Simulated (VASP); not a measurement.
# Mo in VASP: single point with PBE+D3(BJ)

Aim: the single point of Mo with PBE+D3(BJ).

All numbers are computed with VASP 6.6.1; they aren't measurements. Logs are shortened: lines on timing, memory, paths and dates and some standing lists are left out, and cuts for length are marked.

## Step 1: The cell of the first run

The cell holds a slab with vacuum, 8 atoms: a = 2.973 Å, b = 4.205 Å, c = 28.329 Å, α = 90.00°, β = 90.00°, γ = 90.00°.

## Step 2: Single point, PBE+D3(BJ)

File INCAR:

```
PREC = Accurate ; ENCUT = 400
EDIFF = 1E-6 ; ISMEAR = 1
SIGMA = 0.1 ; LREAL = False
LASPH = True ; NELM = 120
ALGO = Normal ; ISIF = 2
LWAVE = False ; LCHARG = False
LDIPOL = True ; IDIPOL = 3
DIPOL = 0.5 0.5 0.648 ; GGA = PE
IVDW = 12 ; NBANDS = 66
GGA_COMPAT = False ; NELMDL = -8
```

File KPOINTS:

```
regular mesh
0
Gamma
  12 8 1
```

File POSCAR:

```
Mo
1.0
    2.9732536396      0.0000000000      0.0000000000
    0.0000000000      4.2048156413      0.0000000000
    0.0000000000      0.0000000000     28.3289964883
Mo
8
Direct
    0.5000000000      0.0000000000      0.5206978181
    0.0000000000      0.5000000000      0.5304414853
    0.0000000000      1.0000000000      0.6075160193
    0.5000000000      0.5000000000      0.6083046143
    0.5000000000      1.0000000000      0.6895749986
    0.0000000000      0.5000000000      0.6895424330
    0.0000000000      0.0000000000      0.7707112415
    0.5000000000      0.5000000000      0.7691129540
```

Potentials or basis: VASP PAW PBE potentials, release 64 (Mo_sv).

On the command line:

```console
$ cat potpaw_PBE.64/Mo_sv/POTCAR > POTCAR
$ mpirun -np 1 vasp_std > vasp.out
```

OUTCAR:

```text
PREC = Accurate
   ENCUT = 400
   EDIFF = 1E-6
   ISMEAR = 1
   LREAL = False
   LASPH = True
   NELM = 120
   ISIF = 2
   GGA = PE
   IVDW = 12
   NELMDL = -8
 IVDW          = 12

 ion  position               nearest neighbor table
   1  0.500  0.000  0.521-   2 2.59   2 2.59   2 2.59   2 2.59   3 2.87   3 2.87   4 3.25   4 3.25

   2  0.000  0.500  0.530-   1 2.59   1 2.59   1 2.59   1 2.59   4 2.66   4 2.66   3 3.03   3 3.03

   3  0.000  0.000  0.608-   4 2.58   4 2.58   4 2.58   4 2.58   5 2.76   5 2.76   1 2.87   1 2.87
                             2 3.03   2 3.03   6 3.13   6 3.13
   4  0.500  0.500  0.608-   3 2.58   3 2.58   3 2.58   3 2.58   2 2.66   2 2.66   6 2.74   6 2.74
                             5 3.12   5 3.12   1 3.25   1 3.25
   5  0.500  0.000  0.690-   6 2.57   6 2.57   6 2.57   6 2.57   7 2.74   7 2.74   3 2.76   3 2.76
                             8 3.08   8 3.08   4 3.12   4 3.12
   6  0.000  0.500  0.690-   5 2.57   5 2.57   5 2.57   5 2.57   8 2.70   8 2.70   4 2.74   4 2.74
                             7 3.12   7 3.12   3 3.13   3 3.13
   7  0.000  0.000  0.771-   8 2.58   8 2.58   8 2.58   8 2.58   5 2.74   5 2.74   6 3.12   6 3.12

   8  0.500  0.500  0.769-   7 2.58   7 2.58   7 2.58   7 2.58   6 2.70   6 2.70   5 3.08   5 3.08

  LATTYP: Found a simple orthorhombic cell.
 ALAT       =     2.9732536396
 B/A-ratio  =     1.4142135690
 C/A-ratio  =     9.5279447777

  Lattice vectors:

 A1 = (   2.9732536396,   0.0000000000,   0.0000000000)
 A2 = (   0.0000000000,   4.2048156413,   0.0000000000)
 A3 = (   0.0000000000,   0.0000000000,  28.3289964883)

Analysis of symmetry for initial positions (statically):
=====================================================================
 Subroutine PRICEL returns:
 Original cell was already a primitive cell.

 Routine SETGRP: Setting up the symmetry group for a
 simple orthorhombic supercell.

 Subroutine GETGRP returns: Found  4 space group operations
 (whereof  4 operations were pure point group operations)
 out of a pool of  8 trial point group operations.

The static configuration has the point symmetry C_2v.

Analysis of symmetry for dynamics (positions and initial velocities):
=====================================================================
 Subroutine PRICEL returns:
 Original cell was already a primitive cell.

 Routine SETGRP: Setting up the symmetry group for a
 simple orthorhombic supercell.

 Subroutine GETGRP returns: Found  4 space group operations
 (whereof  4 operations were pure point group operations)
 out of a pool of  8 trial point group operations.

The dynamic configuration has the point symmetry C_2v.

 Subroutine INISYM returns: Found  4 space group operations
 (whereof  4 operations are pure point group operations),
 and found     1 'primitive' translations

----------------------------------------------------------------------------------------

                                     Primitive cell

  volume of cell :     354.1686

  direct lattice vectors                    reciprocal lattice vectors
     2.973253640  0.000000000  0.000000000     0.336331885  0.000000000  0.000000000
     0.000000000  4.204815641  0.000000000     0.000000000  0.237822555  0.000000000
     0.000000000  0.000000000 28.328996488     0.000000000  0.000000000  0.035299521

  length of vectors
     2.973253640  4.204815641 28.328996488     0.336331885  0.237822555  0.035299521

  position of ions in fractional coordinates (direct lattice)
     0.500000000  0.000000000  0.520697818
     0.000000000  0.500000000  0.530441485
     0.000000000  0.000000000  0.607516019
     0.500000000  0.500000000  0.608304614
     0.500000000  0.000000000  0.689574999
     0.000000000  0.500000000  0.689542433
     0.000000000  0.000000000  0.770711242
     0.500000000  0.500000000  0.769112954

  ion indices of the primitive-cell ions
   primitive index   ion index
                 1           1
                 2           2
                 3           3
                 4           4
                 5           5
                 6           6
                 7           7
                 8           8

----------------------------------------------------------------------------------------

 KPOINTS: regular mesh

Automatic generation of k-mesh.
 Grid dimensions read from file:
 generate k-points for:   12    8    1

 Generating k-lattice:

  Cartesian coordinates                     Fractional coordinates (reciprocal lattice)
     0.028027657  0.000000000  0.000000000     0.083333333  0.000000000  0.000000000
     0.000000000  0.029727819  0.000000000     0.000000000  0.125000000  0.000000000
     0.000000000  0.000000000  0.035299521     0.000000000  0.000000000  1.000000000

  Length of vectors
     0.028027657  0.029727819  0.035299521

  Shift w.r.t. Gamma in fractional coordinates (k-lattice)
     0.000000000  0.000000000  0.000000000

 Subroutine IBZKPT returns following result:
 ===========================================

 Found     35 irreducible k-points:

 Following reciprocal coordinates:
            Coordinates               Weight
  0.000000  0.000000  0.000000      1.000000
  0.083333  0.000000  0.000000      2.000000
  0.166667  0.000000  0.000000      2.000000
  0.250000  0.000000  0.000000      2.000000
  0.333333  0.000000  0.000000      2.000000
  0.416667  0.000000  0.000000      2.000000
[... 16 lines left out ...]
  0.083333  0.375000  0.000000      4.000000
  0.166667  0.375000  0.000000      4.000000
 [... further k-points ...]
   k-points           NKPTS =     35   k-points in BZ     NKDIM =     35   number of bands    NBANDS=     66
   number of dos      NEDOS =    301   number of ions     NIONS =      8
   total plane-waves  NPLWV = 107520
   dimension x,y,z NGX =    20 NGY =   28 NGZ =  192
   dimension x,y,z NGXF=    40 NGYF=   56 NGZF=  384
   ions per type =               8
   NGX,Y,Z   is equivalent  to a cutoff of  11.18, 11.07, 11.27 a.u.
   NGXF,Y,Z  is equivalent  to a cutoff of  22.37, 22.14, 22.53 a.u.
 SYSTEM =  unknown system
   PREC   = accura    normal or accurate (medium, high low for compatibility)
   ISTART =      0    job   : 0-new  1-cont  2-samecut
   ICHARG =      2    charge: 1-file 2-atom 10-const
   ISPIN  =      1    spin polarized calculation?
   LNONCOLLINEAR =      F non collinear calculations
   LSORBIT =      F    spin-orbit coupling
   LASPH  =      T    aspherical Exc in radial PAW
   ENCUT  =  400.0 eV  29.40 Ry    5.42 a.u.   4.85  6.86 46.20*2*pi/ulx,y,z
   NELM   =    120;   NELMIN=  2; NELMDL= -8     # of ELM steps
   EDIFF  = 0.1E-05   stopping-criterion for ELM
   LREAL  =      F    real-space projection
   EDIFFG = 0.1E-04   stopping-criterion for IOM
   NSW    =      0    number of steps for IOM
   IBRION =     -1    ionic relax: 0-MD 1-quasi-New 2-CG
   NFREE  =      0    steps in history (QN), initial steepest desc. (CG)
   ISIF   =      2    stress and relaxation
   ISYM   =      2    0-nonsym 1-usesym 2-fastsym
   POTIM  = 0.5000    time-step for ionic-motion
   TEBEG  =    0.0;   TEEND  =   0.0 temperature during run
   PSTRESS=    0.0 pullay stress
   NELECT =     112.0000    total number of electrons
   NUPDOWN=      -1.0000    fix difference up-down
   EMIN   =  10.00;   EMAX   =-10.00  energy-range for DOS
   EFERMI =   0.00;   METHOD = LEGACY
   ISMEAR =     1;   SIGMA  =   0.10  broadening in eV -4-tet -1-fermi 0-gaus
   EFERMI_NEDOS =   21; number of points for ismear=-14 and -15
   IALGO  =     38    algorithm
   IMIX   =      4    mixing-type and parameters
     AMIX     =   0.40;   BMIX     =  1.00
     AMIX_MAG =   1.60;   BMIX_MAG =  1.00
  volume/ion in A,a.u.               =      44.27       298.76
  Fermi-wavevector in a.u.,A,eV,Ry     =   1.115349  2.107704 16.925695  1.244004
  Thomas-Fermi vector in A             =   2.251953
   LORBIT       =      0    0 simple, 1 ext, 2 COOP (PROOUT), +10 PAW based schemes
   GGA     = PE    functional components
   LHFCALC =     F    Hartree Fock is set to
   AEXX    =    0.0000 exact exchange contribution
   IVDW    =    12    specifies the selected vdW correction
   LEPSILON=     F    determine dielectric tensor
   LRPA    =     F    only Hartree local field effects (RPA)
 non-spin polarized calculation
 Methfessel and Paxton  Order N= 1 SIGMA  =   0.10
  energy-cutoff  :      400.00
  volume of cell :      354.17
 maximum number of plane-waves:      6492
 NGX is ok and might be reduce to    20

 dipolmoment           0.000000      0.000000     -0.004782 electrons x Angstroem

 number of electron     112.0000010 magnetization

 dipolmoment           0.000000      0.000000      0.009862 electrons x Angstroem

 Free energy of the ion-electron system (eV)
  ---------------------------------------------------
  ext. energy  EPLUGINS =         0.00000000
  ---------------------------------------------------
  free energy    TOTEN  =       -81.66830699 eV

  energy without entropy =      -81.67174442  energy(sigma->0) =      -81.66945280

 E-fermi :   1.3891     XC(G=0):  -5.3070

 val. band max:        1.3829956255   @ k =   0.2500   0.1250   0.0000
 cond. band min:       1.3982527352   @ k =   0.0833   0.1250   0.0000
 fundamental gap:      0.0152571097
 Fermi energy:         1.3891237377

 k-point     1 :       0.0000    0.0000    0.0000
  band No.  band energies     occupation
      1     -59.9594      2.00000
      2     -59.8384      2.00000
      3     -59.6607      2.00000
      4     -59.6384      2.00000
      5     -59.4947      2.00000
      6     -59.4111      2.00000
[... 58 lines left out ...]
     65       3.3260     -0.00000
     66       3.8705      0.00000

 k-point     2 :       0.0833    0.0000    0.0000
  band No.  band energies     occupation
      1     -59.9471      2.00000
      2     -59.8286      2.00000
      3     -59.6520      2.00000
      4     -59.6306      2.00000
      5     -59.4968      2.00000
      6     -59.4163      2.00000
[... 1576 lines left out ...]
     65       2.8221     -0.00000
     66       2.8787     -0.00000

 [... further k-points ...]

------------------------ aborting loop because EDIFF is reached ----------------------------------------

 vacuum level on the upper side and lower side of the slab       (xc-potential included)        -0.096        -0.239

 Edisp (eV)   -4.60940

 E8    (eV) :    -2.2527

  FORCE on cell =-STRESS in cart. coord.  units (eV):
  Direction    XX          YY          ZZ          XY          YZ          ZX
  --------------------------------------------------------------------------------------
  -------------------------------------------------------------------------------------
  Total      15.39273    11.90728    -2.26070     0.00000     0.00000     0.00000
  in kB      69.63318    53.86581   -10.22687     0.00000     0.00000     0.00000
  external pressure =       37.76 kB  Pullay stress =        0.00 kB

 VOLUME and BASIS-vectors are now :
 -----------------------------------------------------------------------------
  energy-cutoff  :      400.00
  volume of cell :      354.17
      direct lattice vectors                 reciprocal lattice vectors
     2.973253640  0.000000000  0.000000000     0.336331885  0.000000000  0.000000000
     0.000000000  4.204815641  0.000000000     0.000000000  0.237822555  0.000000000
     0.000000000  0.000000000 28.328996488     0.000000000  0.000000000  0.035299521

 POSITION                                       TOTAL-FORCE (eV/Angst)
 -----------------------------------------------------------------------------------
      1.48663      0.00000     14.75085         0.000000      0.000000      0.859441
      0.00000      2.10241     15.02687         0.000000      0.000000     -0.294127
      0.00000      0.00000     17.21032         0.000000      0.000000     -0.355526
      1.48663      2.10241     17.23266         0.000000      0.000000     -0.280950
      1.48663      0.00000     19.53497         0.000000      0.000000      0.066532
      0.00000      2.10241     19.53405         0.000000      0.000000      0.053395
      0.00000      0.00000     21.83348         0.000000      0.000000      0.142102
      1.48663      2.10241     21.78820         0.000000      0.000000     -0.190867
 -----------------------------------------------------------------------------------
    total drift:                                0.000000      0.000000     -0.001249

  FREE ENERGIE OF THE ION-ELECTRON SYSTEM (eV)
  ---------------------------------------------------
  free  energy   TOTEN  =       -86.2777043234 eV

  energy  without entropy=      -86.2811417466  energy(sigma->0) =      -86.27885013

 vacuum level on the upper side and lower side of the slab         6.090         5.945
```

Run time: 41 min. Hardware: 1 thread of Intel Xeon 8259CL, shared host; peak memory 0.56 GiB.

Results:

| Property | Result |
| --- | --- |
| Free energy | -86.2777 eV |
| Largest force | 0.859 eV/Å |
| Band gap on the k mesh | zero (bands 56 and 57 overlap by 2.03 eV) |
| Dispersion energy per atom | -0.576 eV |

Forces in eV/Å, atoms in the order of the input:
```
Mo   0.000  0.000  0.859
Mo   0.000  0.000 -0.294
Mo   0.000  0.000 -0.356
Mo   0.000  0.000 -0.281
Mo   0.000  0.000  0.067
Mo   0.000  0.000  0.053
Mo   0.000  0.000  0.142
Mo   0.000  0.000 -0.191
```

Levels at points of the mesh, in eV from the Fermi level:
```csv
k point,band 52,band 53,band 54,band 55,band 56,band 57,band 58,band 59,band 60,band 61
"(0.00, 0.00, 0.00)",-1.22,-0.31,-0.08,0.08,0.35,0.58,0.71,0.80,1.10,1.38
"(0.50, 0.00, 0.00)",-1.43,-1.29,-1.25,-1.03,-0.96,-0.74,-0.60,0.06,0.45,0.79
"(0.00, 0.50, 0.00)",-0.75,-0.65,-0.62,-0.61,-0.52,-0.41,-0.35,-0.24,-0.08,-0.06
"(0.50, 0.50, 0.00)",-0.67,1.19,1.29,1.29,1.29,1.75,1.77,2.04,2.05,2.11
```
